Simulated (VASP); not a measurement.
# Au in VASP: single point with PBE

Aim: the single point of Au with PBE.

Program: VASP 6.6.1. These are calculated values, not measurements. Logs are shortened: lines on timing, memory, paths and dates and some standing lists are left out, and cuts for length are marked.

### 1 The cell of the first run

The cell holds a slab with vacuum, 4 atoms: a = 2.940 Å, b = 4.158 Å, c = 21.347 Å, α = 90.00°, β = 90.00°, γ = 90.00°.

### 2 Single point, PBE

INCAR

```
SYSTEM = Au
  PREC = Accurate
  ENCUT = 400
  EDIFF = 1E-6
  ISMEAR = 0
  SIGMA = 0.1
  LREAL = .FALSE.
  LASPH = .TRUE.
  NELM = 120
  ALGO = Normal
  ISIF = 2
  LWAVE = .FALSE.
  LCHARG = .TRUE.
  LDIPOL = .TRUE.
  IDIPOL = 3
  DIPOL = 0.5 0.5 0.292
  GGA = PE
  LELF = .TRUE.
  LVHAR = .TRUE.
  LVACPOTAV = .TRUE.
  NBANDS = 30
  GGA_COMPAT = .FALSE.
  NELMDL = -8
```

KPOINTS

```
regular mesh
0
G
  9 7 1
  0 0 0
```

POSCAR

```
Au
1.0
    2.9402049729      0.0000000000      0.0000000000
    0.0000000000      4.1580777488      0.0000000000
    0.0000000000      0.0000000000     21.3471429244
Au
4
Direct
    0.5000000000      0.5000000000      0.1873787052
    0.0000000000      0.0000000000      0.2562451803
    0.5000000000      0.5000000000      0.3323141264
    0.0000000000      0.0000000000      0.3910192082
```

Potentials or basis: VASP PAW PBE potentials, release 64 (Au).

Run with:

```
$ cat potpaw_PBE.64/Au/POTCAR > POTCAR
$ mpirun -np 1 vasp_std > vasp.out
```

OUTCAR:

```text
SYSTEM = Au
   PREC = Accurate
   ENCUT = 400
   EDIFF = 1E-6
   ISMEAR = 0
   LREAL = .FALSE.
   LASPH = .TRUE.
   NELM = 120
   ISIF = 2
   GGA = PE
   NELMDL = -8

 ion  position               nearest neighbor table
   1  0.500  0.500  0.187-   2 2.94   2 2.94   2 2.94   2 2.94   3 3.09
   2  0.000  0.000  0.256-   4 2.88   1 2.94   1 2.94   1 2.94   1 2.94   3 3.02   3 3.02   3 3.02
                             3 3.02
   3  0.500  0.500  0.332-   4 2.84   4 2.84   4 2.84   4 2.84   2 3.02   2 3.02   2 3.02   2 3.02
                             1 3.09
   4  0.000  0.000  0.391-   3 2.84   3 2.84   3 2.84   3 2.84   2 2.88

  LATTYP: Found a simple orthorhombic cell.
 ALAT       =     2.9402049729
 B/A-ratio  =     1.4142135624
 C/A-ratio  =     7.2604267802

  Lattice vectors:

 A1 = (   2.9402049729,   0.0000000000,   0.0000000000)
 A2 = (   0.0000000000,   4.1580777488,   0.0000000000)
 A3 = (   0.0000000000,   0.0000000000,  21.3471429244)

Analysis of symmetry for initial positions (statically):
=====================================================================
 Subroutine PRICEL returns:
 Original cell was already a primitive cell.

 Routine SETGRP: Setting up the symmetry group for a
 simple orthorhombic supercell.

 Subroutine GETGRP returns: Found  4 space group operations
 (whereof  4 operations were pure point group operations)
 out of a pool of  8 trial point group operations.

The static configuration has the point symmetry C_2v.

Analysis of symmetry for dynamics (positions and initial velocities):
=====================================================================
 Subroutine PRICEL returns:
 Original cell was already a primitive cell.

 Routine SETGRP: Setting up the symmetry group for a
 simple orthorhombic supercell.

 Subroutine GETGRP returns: Found  4 space group operations
 (whereof  4 operations were pure point group operations)
 out of a pool of  8 trial point group operations.

The dynamic configuration has the point symmetry C_2v.

 Subroutine INISYM returns: Found  4 space group operations
 (whereof  4 operations are pure point group operations),
 and found     1 'primitive' translations

----------------------------------------------------------------------------------------

                                     Primitive cell

  volume of cell :     260.9816

  direct lattice vectors                    reciprocal lattice vectors
     2.940204973  0.000000000  0.000000000     0.340112342  0.000000000  0.000000000
     0.000000000  4.158077749  0.000000000     0.000000000  0.240495744  0.000000000
     0.000000000  0.000000000 21.347142924     0.000000000  0.000000000  0.046844676

  length of vectors
     2.940204973  4.158077749 21.347142924     0.340112342  0.240495744  0.046844676

  position of ions in fractional coordinates (direct lattice)
     0.500000000  0.500000000  0.187378705
     0.000000000  0.000000000  0.256245180
     0.500000000  0.500000000  0.332314126
     0.000000000  0.000000000  0.391019208

  ion indices of the primitive-cell ions
   primitive index   ion index
                 1           1
                 2           2
                 3           3
                 4           4

----------------------------------------------------------------------------------------

 KPOINTS: regular mesh

Automatic generation of k-mesh.
 Grid dimensions read from file:
 generate k-points for:    9    7    1

 Generating k-lattice:

  Cartesian coordinates                     Fractional coordinates (reciprocal lattice)
     0.037790260  0.000000000  0.000000000     0.111111111  0.000000000  0.000000000
     0.000000000  0.034356535  0.000000000     0.000000000  0.142857143  0.000000000
     0.000000000  0.000000000  0.046844676     0.000000000  0.000000000  1.000000000

  Length of vectors
     0.037790260  0.034356535  0.046844676

  Shift w.r.t. Gamma in fractional coordinates (k-lattice)
     0.000000000  0.000000000  0.000000000

 Subroutine IBZKPT returns following result:
 ===========================================

 Found     20 irreducible k-points:

 Following reciprocal coordinates:
            Coordinates               Weight
  0.000000  0.000000  0.000000      1.000000
  0.111111  0.000000  0.000000      2.000000
  0.222222  0.000000  0.000000      2.000000
  0.333333  0.000000  0.000000      2.000000
  0.444444  0.000000  0.000000      2.000000
  0.000000  0.142857  0.000000      2.000000
[... 12 lines left out ...]
  0.333333  0.428571  0.000000      4.000000
  0.444444  0.428571  0.000000      4.000000
   k-points           NKPTS =     20   k-points in BZ     NKDIM =     20   number of bands    NBANDS=     30
   number of dos      NEDOS =    301   number of ions     NIONS =      4
   total plane-waves  NPLWV =  78400
   dimension x,y,z NGX =    20 NGY =   28 NGZ =  140
   dimension x,y,z NGXF=    40 NGYF=   56 NGZF=  280
   ions per type =               4
   NGX,Y,Z   is equivalent  to a cutoff of  11.31, 11.19, 10.90 a.u.
   NGXF,Y,Z  is equivalent  to a cutoff of  22.62, 22.39, 21.81 a.u.
 SYSTEM =  Au
   PREC   = accura    normal or accurate (medium, high low for compatibility)
   ISTART =      0    job   : 0-new  1-cont  2-samecut
   ICHARG =      2    charge: 1-file 2-atom 10-const
   ISPIN  =      1    spin polarized calculation?
   LNONCOLLINEAR =      F non collinear calculations
   LSORBIT =      F    spin-orbit coupling
   LASPH  =      T    aspherical Exc in radial PAW
   ENCUT  =  400.0 eV  29.40 Ry    5.42 a.u.   4.79  6.78 34.81*2*pi/ulx,y,z
   NELM   =    120;   NELMIN=  2; NELMDL= -8     # of ELM steps
   EDIFF  = 0.1E-05   stopping-criterion for ELM
   LREAL  =      F    real-space projection
   EDIFFG = 0.1E-04   stopping-criterion for IOM
   NSW    =      0    number of steps for IOM
   IBRION =     -1    ionic relax: 0-MD 1-quasi-New 2-CG
   NFREE  =      0    steps in history (QN), initial steepest desc. (CG)
   ISIF   =      2    stress and relaxation
   ISYM   =      2    0-nonsym 1-usesym 2-fastsym
   POTIM  = 0.5000    time-step for ionic-motion
   TEBEG  =    0.0;   TEEND  =   0.0 temperature during run
   PSTRESS=    0.0 pullay stress
   NELECT =      44.0000    total number of electrons
   NUPDOWN=      -1.0000    fix difference up-down
   EMIN   =  10.00;   EMAX   =-10.00  energy-range for DOS
   EFERMI =   0.00;   METHOD = LEGACY
   ISMEAR =     0;   SIGMA  =   0.10  broadening in eV -4-tet -1-fermi 0-gaus
   EFERMI_NEDOS =   21; number of points for ismear=-14 and -15
   IALGO  =     38    algorithm
   IMIX   =      4    mixing-type and parameters
     AMIX     =   0.40;   BMIX     =  1.00
     AMIX_MAG =   1.60;   BMIX_MAG =  1.00
  volume/ion in A,a.u.               =      65.25       440.30
  Fermi-wavevector in a.u.,A,eV,Ry     =   0.904390  1.709049 11.128494  0.817921
  Thomas-Fermi vector in A             =   2.027831
   LORBIT       =      0    0 simple, 1 ext, 2 COOP (PROOUT), +10 PAW based schemes
   GGA     = PE    functional components
   LHFCALC =     F    Hartree Fock is set to
   AEXX    =    0.0000 exact exchange contribution
   IVDW    =     0    specifies the selected vdW correction
   LEPSILON=     F    determine dielectric tensor
   LRPA    =     F    only Hartree local field effects (RPA)
 non-spin polarized calculation
 Gauss-broadening in eV      SIGMA  =   0.10
  energy-cutoff  :      400.00
  volume of cell :      260.98
 maximum number of plane-waves:      4769
 NGX is ok and might be reduce to    20

 dipolmoment           0.000000      0.000000      0.005151 electrons x Angstroem

 number of electron      44.0000021 magnetization

 dipolmoment           0.000000      0.000000     -0.004768 electrons x Angstroem

 Free energy of the ion-electron system (eV)
  ---------------------------------------------------
  ext. energy  EPLUGINS =         0.00000000
  ---------------------------------------------------
  free energy    TOTEN  =       -11.40956128 eV

  energy without entropy =      -11.39403850  energy(sigma->0) =      -11.40179989

 E-fermi :  -1.3120     XC(G=0):  -4.2686

 val. band max:       -1.3191084803   @ k =   0.2222   0.4286   0.0000
 cond. band min:      -1.2718120779   @ k =   0.1111   0.2857   0.0000
 fundamental gap:      0.0472964024
 Fermi energy:        -1.3120455997

 k-point     1 :       0.0000    0.0000    0.0000
  band No.  band energies     occupation
      1      -9.3592      2.00000
      2      -7.4112      2.00000
      3      -7.2268      2.00000
      4      -6.5200      2.00000
      5      -6.4138      2.00000
      6      -5.7342      2.00000
[... 22 lines left out ...]
     29       4.9588      0.00000
     30       5.0027      0.00000

 k-point     2 :       0.1111    0.0000    0.0000
  band No.  band energies     occupation
      1      -9.0916      2.00000
      2      -7.2037      2.00000
      3      -6.9903      2.00000
      4      -6.3000      2.00000
      5      -6.2552      2.00000
      6      -5.9340      2.00000
[... 22 lines left out ...]
     29       4.9607      0.00000
     30       5.3114      0.00000

 k-point     3 :       0.2222    0.0000    0.0000
  band No.  band energies     occupation
      1      -8.3723      2.00000
      2      -6.8929      2.00000
      3      -6.4066      2.00000
      4      -6.3555      2.00000
      5      -6.1171      2.00000
      6      -6.0729      2.00000
[... 22 lines left out ...]
     29       5.0773      0.00000
     30       6.1601      0.00000

 k-point     4 :       0.3333    0.0000    0.0000
  band No.  band energies     occupation
      1      -7.5476      2.00000
      2      -6.8657      2.00000
      3      -6.7362      2.00000
      4      -6.5133      2.00000
      5      -6.2642      2.00000
      6      -5.8683      2.00000
[... 484 lines left out ...]
     29       5.8294      0.00000
     30       6.5685      0.00000

 k-point    19 :       0.3333    0.4286    0.0000
  band No.  band energies     occupation
      1      -7.0683      2.00000
      2      -6.7922      2.00000
      3      -6.2486      2.00000
      4      -5.9600      2.00000
      5      -5.8855      2.00000
      6      -5.6822      2.00000
[... 22 lines left out ...]
     29       5.8755      0.00000
     30       6.2924      0.00000

 k-point    20 :       0.4444    0.4286    0.0000
  band No.  band energies     occupation
      1      -7.1973      2.00000
      2      -6.9903      2.00000
      3      -6.2917      2.00000
      4      -6.0982      2.00000
      5      -5.9528      2.00000
      6      -5.7783      2.00000
[... 22 lines left out ...]
     29       5.2323      0.00000
     30       6.0978      0.00000

------------------------ aborting loop because EDIFF is reached ----------------------------------------

  FORCE on cell =-STRESS in cart. coord.  units (eV):
  Direction    XX          YY          ZZ          XY          YZ          ZX
  --------------------------------------------------------------------------------------
  -------------------------------------------------------------------------------------
  Total       -4.1063821     -2.4078272     -1.0149628      0.0000000      0.0000000      0.0000000
  in kB      -25.2092527    -14.7817524     -6.2308991      0.0000000      0.0000000      0.0000000
  external PRESSURE =     -15.4073014 kB  Pullay stress =       0.0000000 kB

 VOLUME and BASIS-vectors are now :
 -----------------------------------------------------------------------------
  energy-cutoff  :      400.00
  volume of cell :      260.98
      direct lattice vectors                 reciprocal lattice vectors
     2.940204973  0.000000000  0.000000000     0.340112342  0.000000000  0.000000000
     0.000000000  4.158077749  0.000000000     0.000000000  0.240495744  0.000000000
     0.000000000  0.000000000 21.347142924     0.000000000  0.000000000  0.046844676

 POSITION                                       TOTAL-FORCE (eV/Angst)
 -----------------------------------------------------------------------------------
      1.47010      2.07904      4.00000         0.000000      0.000000      0.600687
      0.00000      0.00000      5.47010         0.000000      0.000000     -0.571980
      1.47010      2.07904      7.09396         0.000000      0.000000     -0.000552
      0.00000      0.00000      8.34714         0.000000      0.000000     -0.028155
 -----------------------------------------------------------------------------------
    total drift:                                0.000000      0.000000     -0.000158

  FREE ENERGIE OF THE ION-ELECTRON SYSTEM (eV)
  ---------------------------------------------------
  free  energy   TOTEN  =       -11.4095612803 eV

  energy  without entropy=      -11.3940385043  energy(sigma->0) =      -11.40179989

 vacuum level on the upper side and lower side of the slab         3.658         3.728
```

Run time: 4.4 min. Hardware: 1 thread of Intel Xeon 8481C, shared host; peak memory 0.29 GiB.

What came out:

| Item | Value |
| --- | --- |
| Free energy | -11.4096 eV |
| Largest force | 0.601 eV/Å |
| Band gap on the k mesh | zero (bands 22 and 23 overlap by 2.77 eV) |

Forces on the atoms (eV/Å):
```
Au   0.000  0.000  0.601
Au   0.000  0.000 -0.572
Au   0.000  0.000 -0.001
Au   0.000  0.000 -0.028
```

Levels at points of the mesh, in eV from the Fermi level:
| k point | band 20 | band 21 | band 22 | band 23 | band 24 | band 25 |
| --- | --- | --- | --- | --- | --- | --- |
| (0.00, 0.00, 0.00) | -1.96 | -1.92 | -1.49 | -0.53 | 2.50 | 3.02 |

Caveat: spin-orbit coupling is left out, which moves the levels of the heavy elements.

The gap in the log of VASP goes by the Fermi energy; the results here count the filled bands.